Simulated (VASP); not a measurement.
# Si (I4_1/amd) in VASP: notebook, part 2 of 2

VASP 6.6.1.

## Step 4: Single point, r2SCAN

POSCAR

```
Si
1.0
   -2.3331176746      2.3331176746      1.3732129696
    2.3331176746     -2.3331176746      1.3732129696
    2.3331176746      2.3331176746     -1.3732129696
Si
2
Direct
    0.2500000000      0.7500000000      0.5000000000
    0.5000000000      0.5000000000      0.0000000000
```

INCAR.step1

```
SYSTEM = Si
PREC = Accurate
ENCUT = 520
ISMEAR = 0
SIGMA = 0.15
LREAL = .FALSE.
LASPH = .TRUE.
NELM = 60
NBANDS = 11
GGA = PE
ALGO = Normal
EDIFF = 1E-4
LWAVE = .TRUE.
LCHARG = .FALSE.
```

INCAR.step2

```
SYSTEM = Si
PREC = Accurate
ENCUT = 520
EDIFF = 1E-7
ISMEAR = 0
SIGMA = 0.15
LREAL = .FALSE.
LASPH = .TRUE.
NELM = 60
ALGO = Normal
ISIF = 2
LWAVE = .FALSE.
LCHARG = .FALSE.
METAGGA = R2SCAN
LMIXTAU = .TRUE.
NBANDS = 11
ISTART = 1
```

KPOINTS

```
regular mesh
0
G
  22 22 22
  0 0 0
```

Potentials or basis: VASP PAW PBE potentials, release 64 (Si).

Command:

```
$ cat potpaw_PBE.64/Si/POTCAR > POTCAR
$ cp INCAR.step1 INCAR
$ mpirun -np 1 vasp_std > vasp.out
$ cp INCAR.step2 INCAR
$ mpirun -np 1 vasp_std > vasp.out
```

OUTCAR:

```text
SYSTEM = Si
   PREC = Accurate
   ENCUT = 520
   EDIFF = 1E-7
   ISMEAR = 0
   LREAL = .FALSE.
   LASPH = .TRUE.
   NELM = 60
   ISIF = 2
   METAGGA = R2SCAN
   ISTART = 1

 ion  position               nearest neighbor table
   1  0.250  0.750  0.500-   2 2.43   2 2.43   2 2.43   2 2.43   2 3.11   2 3.11   2 3.11   2 3.11

   2  0.500  0.500  0.000-   1 2.43   1 2.43   1 2.43   1 2.43   1 3.11   1 3.11   1 3.11   1 3.11

  LATTYP: Found a body centered tetragonal cell.
 ALAT       =     4.6662353492
 C/A-ratio  =     0.5885742432

  Lattice vectors:

 A1 = (  -2.3331176746,   2.3331176746,   1.3732129696)
 A2 = (   2.3331176746,  -2.3331176746,   1.3732129696)
 A3 = (   2.3331176746,   2.3331176746,  -1.3732129696)

Analysis of symmetry for initial positions (statically):
=====================================================================
 Subroutine PRICEL returns:
 Original cell was already a primitive cell.

 Routine SETGRP: Setting up the symmetry group for a
 body centered tetragonal supercell.

 Subroutine GETGRP returns: Found 16 space group operations
 (whereof  8 operations were pure point group operations)
 out of a pool of 16 trial point group operations.

The static configuration has the point symmetry D_2d.
 The point group associated with its full space group is D_4h.

Analysis of symmetry for dynamics (positions and initial velocities):
=====================================================================
 Subroutine PRICEL returns:
 Original cell was already a primitive cell.

 Routine SETGRP: Setting up the symmetry group for a
 body centered tetragonal supercell.

 Subroutine GETGRP returns: Found 16 space group operations
 (whereof  8 operations were pure point group operations)
 out of a pool of 16 trial point group operations.

The dynamic configuration has the point symmetry D_2d.
 The point group associated with its full space group is D_4h.

 Subroutine INISYM returns: Found 16 space group operations
 (whereof  8 operations are pure point group operations),
 and found     1 'primitive' translations

----------------------------------------------------------------------------------------

                                     Primitive cell

  volume of cell :      29.9000

  direct lattice vectors                    reciprocal lattice vectors
    -2.333117675  2.333117675  1.373212970     0.000000000  0.214305522  0.364109582
     2.333117675 -2.333117675  1.373212970     0.214305522  0.000000000  0.364109582
     2.333117675  2.333117675 -1.373212970     0.214305522  0.214305522  0.000000000

  length of vectors
     3.573876051  3.573876051  3.573876051     0.422495733  0.422495733  0.303073775

  position of ions in fractional coordinates (direct lattice)
     0.250000000  0.750000000  0.500000000
     0.500000000  0.500000000  0.000000000

  ion indices of the primitive-cell ions
   primitive index   ion index
                 1           1
                 2           2

----------------------------------------------------------------------------------------

 KPOINTS: regular mesh

Automatic generation of k-mesh.
 Grid dimensions read from file:
[... 27 lines left out ...]
  0.227273 -0.000000  0.000000      8.000000
[... 16 lines left out ...]
  0.500000  0.045455  0.000000     16.000000
 -0.454545  0.045455 -0.000000     16.000000
 [... further k-points ...]
   k-points           NKPTS =    834   k-points in BZ     NKDIM =    834   number of bands    NBANDS=     11
   number of dos      NEDOS =    301   number of ions     NIONS =      2
   total plane-waves  NPLWV =  21952
   dimension x,y,z NGX =    28 NGY =   28 NGZ =   28
   dimension x,y,z NGXF=    56 NGYF=   56 NGZF=   56
   ions per type =               2
   NGX,Y,Z   is equivalent  to a cutoff of  13.02, 13.02, 13.02 a.u.
   NGXF,Y,Z  is equivalent  to a cutoff of  26.05, 26.05, 26.05 a.u.
 SYSTEM =  Si
   PREC   = accura    normal or accurate (medium, high low for compatibility)
   ISTART =      1    job   : 0-new  1-cont  2-samecut
   ICHARG =      0    charge: 1-file 2-atom 10-const
   ISPIN  =      1    spin polarized calculation?
   LNONCOLLINEAR =      F non collinear calculations
   LSORBIT =      F    spin-orbit coupling
   LASPH  =      T    aspherical Exc in radial PAW
   ENCUT  =  520.0 eV  38.22 Ry    6.18 a.u.   6.65  6.65  6.65*2*pi/ulx,y,z
   NELM   =     60;   NELMIN=  2; NELMDL=  0     # of ELM steps
   EDIFF  = 0.1E-06   stopping-criterion for ELM
   LREAL  =      F    real-space projection
   EDIFFG = 0.1E-05   stopping-criterion for IOM
   NSW    =      0    number of steps for IOM
   IBRION =     -1    ionic relax: 0-MD 1-quasi-New 2-CG
   NFREE  =      0    steps in history (QN), initial steepest desc. (CG)
   ISIF   =      2    stress and relaxation
   ISYM   =      2    0-nonsym 1-usesym 2-fastsym
   POTIM  = 0.5000    time-step for ionic-motion
   TEBEG  =    0.0;   TEEND  =   0.0 temperature during run
   PSTRESS=    0.0 pullay stress
   NELECT =       8.0000    total number of electrons
   NUPDOWN=      -1.0000    fix difference up-down
   EMIN   =  10.00;   EMAX   =-10.00  energy-range for DOS
   EFERMI =   0.00;   METHOD = LEGACY
   ISMEAR =     0;   SIGMA  =   0.15  broadening in eV -4-tet -1-fermi 0-gaus
   EFERMI_NEDOS =   21; number of points for ismear=-14 and -15
   IALGO  =     38    algorithm
   IMIX   =      4    mixing-type and parameters
     AMIX     =   0.40;   BMIX     =  1.00
     AMIX_MAG =   1.60;   BMIX_MAG =  1.00
  volume/ion in A,a.u.               =      14.95       100.89
  Fermi-wavevector in a.u.,A,eV,Ry     =   1.054908  1.993486 15.140973  1.112830
  Thomas-Fermi vector in A             =   2.190086
   LORBIT       =      0    0 simple, 1 ext, 2 COOP (PROOUT), +10 PAW based schemes
   METAGGA = R2SCAN    functional components
   LHFCALC =     F    Hartree Fock is set to
   AEXX    =    0.0000 exact exchange contribution
   IVDW    =     0    specifies the selected vdW correction
   LEPSILON=     F    determine dielectric tensor
   LRPA    =     F    only Hartree local field effects (RPA)
 non-spin polarized calculation
 Gauss-broadening in eV      SIGMA  =   0.15
  energy-cutoff  :      520.00
  volume of cell :       29.90
 maximum number of plane-waves:       829
   NGX = 13   NGY = 13   NGZ = 13

 number of electron       8.0000000 magnetization

 Free energy of the ion-electron system (eV)
  ---------------------------------------------------
  ext. energy  EPLUGINS =         0.00000000
  ---------------------------------------------------
  free energy    TOTEN  =       -16.65820985 eV

  energy without entropy =      -16.65133603  energy(sigma->0) =      -16.65477294

 E-fermi :   9.4167     XC(G=0): -11.5740

 val. band max:        9.4077676927   @ k =   0.2727   0.0909   0.0000
 cond. band min:       9.4326698256   @ k =  -0.4091   0.4545   0.0909
 fundamental gap:      0.0249021329
 Fermi energy:         9.4167089394

 k-point     1 :       0.0000    0.0000    0.0000
  band No.  band energies     occupation
      1      -5.2654      2.00000
      2       7.0188      2.00000
      3       7.0188      2.00000
      4       8.5019      2.00000
      5      11.4304      0.00000
      6      16.8291      0.00000
      7      18.1455      0.00000
      8      19.2346      0.00000
      9      19.2346      0.00000
     10      20.3166      0.00000
     11      20.9617      0.00000
[... 309 lines left out ...]
 k-point    24 :      -0.4545    0.0455   -0.0000
  band No.  band energies     occupation
      1      -0.5417      2.00000
      2       3.6194      2.00000
      3       6.1038      2.00000
      4       7.0926      2.00000
      5       9.0566      1.99931
      6      11.3903      0.00000
      7      14.3452      0.00000
      8      15.7953      0.00000
      9      18.5964      0.00000
     10      20.6743      0.00000
     11      23.3615      0.00000

 [... further k-points ...]

------------------------ aborting loop because EDIFF is reached ----------------------------------------

  FORCE on cell =-STRESS in cart. coord.  units (eV):
  Direction    XX          YY          ZZ          XY          YZ          ZX
  --------------------------------------------------------------------------------------
  -------------------------------------------------------------------------------------
  Total        1.0460311      1.0460311     -0.0933267      0.0000000      0.0000000      0.0000000
  in kB       56.0510802     56.0510802     -5.0008645      0.0000000      0.0000000      0.0000000
  external PRESSURE =      35.7004320 kB  Pullay stress =       0.0000000 kB

 VOLUME and BASIS-vectors are now :
 -----------------------------------------------------------------------------
  energy-cutoff  :      520.00
  volume of cell :       29.90
      direct lattice vectors                 reciprocal lattice vectors
    -2.333117675  2.333117675  1.373212970     0.000000000  0.214305522  0.364109582
     2.333117675 -2.333117675  1.373212970     0.214305522  0.000000000  0.364109582
     2.333117675  2.333117675 -1.373212970     0.214305522  0.214305522  0.000000000

 POSITION                                       TOTAL-FORCE (eV/Angst)
 -----------------------------------------------------------------------------------
      2.33312      0.00000      0.68661        -0.000000      0.000000      0.000000
      0.00000      0.00000      1.37321         0.000000     -0.000000     -0.000000
 -----------------------------------------------------------------------------------
    total drift:                                0.000000      0.000000      0.000000

  FREE ENERGIE OF THE ION-ELECTRON SYSTEM (eV)
  ---------------------------------------------------
  free  energy   TOTEN  =       -16.6582098502 eV

  energy  without entropy=      -16.6513360349  energy(sigma->0) =      -16.65477294
```

OSZICAR.step1:

```text
N       E                     dE             d eps       ncg     rms          rms(c)
DAV:   1     0.512909641118E+01    0.51291E+01   -0.33814E+03 18364   0.608E+02
DAV:   2    -0.986641471156E+01   -0.14996E+02   -0.14488E+02 23846   0.829E+01
DAV:   3    -0.102618742062E+02   -0.39546E+00   -0.39294E+00 23869   0.111E+01
DAV:   4    -0.102634581566E+02   -0.15840E-02   -0.15838E-02 22039   0.885E-01
DAV:   5    -0.102634652262E+02   -0.70696E-05   -0.70689E-05 23414   0.533E-02    0.434E+00
DAV:   6    -0.102450124482E+02    0.18453E-01   -0.83607E-03 21330   0.431E-01    0.253E+00
DAV:   7    -0.102348710609E+02    0.10141E-01   -0.18046E-02 21078   0.678E-01    0.202E-01
DAV:   8    -0.102348658718E+02    0.51892E-05   -0.14211E-03 21478   0.216E-01    0.517E-02
DAV:   9    -0.102348492428E+02    0.16629E-04   -0.46446E-05 12098   0.384E-02
   1 F= -.10234849E+02 E0= -.10231041E+02  d E =-.761600E-02
```

Run time: 36 min. Hardware: 1 thread of Intel Xeon 8259CL, shared host; peak memory 0.34 GiB.

What came out:

| Item | Value |
| --- | --- |
| Free energy | -16.6582 eV |
| Pressure | 3.6 GPa |
| Band gap on the k mesh | zero (bands 4 and 5 overlap by 7.60 eV) |

Stress tensor (GPa, compression positive):
```
 5.61  0.00  0.00
 0.00  5.61  0.00
 0.00  0.00 -0.50
```

Caveat: the stress differs along the axes, from -1 to 6 GPa; the PAW data sets were made with another functional, which shifts forces and pressure a little.

## Step 5: Overview

```csv
cell,gap on the mesh (eV),pressure (GPa)
"a = 3.544 Å, angles 99.2, 99.2, 132.9°, 2 atoms",none,5.4
"a = 3.637 Å, angles 97.3, 97.3, 138.3°, 2 atoms",none,2.0
"a = 3.574 Å, angles 98.5, 98.5, 134.8°, 2 atoms",none,3.6
```

Alike in all rows: task single point; level r2SCAN; potentials or basis VASP PAW PBE potentials, release 64 (Si); no spin polarisation; k mesh 22 × 22 × 22; cutoff (eV) 520; smearing gaussian 0.15 eV.

Caveats: the PAW data sets were made with another functional, which shifts forces and pressure a little; the stress differs along the axes, from -1 to 8 GPa (at least some runs); the stress differs along the axes, from -1 to 6 GPa (at least some runs).

Total energies depend on the potentials used, so only differences within one code and one set of settings carry meaning.

The gap in the log of VASP goes by the Fermi energy; the results here count the filled bands.